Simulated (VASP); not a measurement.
Hf2Se3S3, 16 atoms in the cell. The cell holds a disordered packing, 16 atoms: a = 7.367 Å, b = 7.510 Å, c = 7.374 Å, α = 90.64°, β = 90.28°, γ = 90.68°. 

```yaml
Program: VASP 6.6.1
Task: single point
Functional: PBE
Dispersion: D3(BJ)
Potentials_or_basis: VASP PAW PBE potentials, release 64 (Hf_pv, Se, S)
Cutoff: 400 eV
k_mesh: 1 × 1 × 1, shifted
Occupations: fermi-dirac, width 0.0758 eV
Spin: no spin polarisation
Dipole_correction: no
Further_INCAR_settings: LREAL = Auto; ALGO = Normal; EDIFF = 1e-06; NBANDS = 70; ISYM = -1
```

Potentials or basis: VASP PAW PBE potentials, release 64 (Hf_pv, Se, S).

Command:

```console
$ cat potpaw_PBE.64/Hf_pv/POTCAR potpaw_PBE.64/Se/POTCAR potpaw_PBE.64/S/POTCAR > POTCAR
$ mpirun -np 1 vasp_std > vasp.out
```

Hardware: 1 thread of Intel Xeon 8259CL, with other jobs on the host.

Q: How long does it take, and how much memory?

A: Run time: 97 s on 1 thread of Intel Xeon 8259CL, on a shared host, peak memory 0.32 GiB. Counts: scf iterations 17, k points 1.
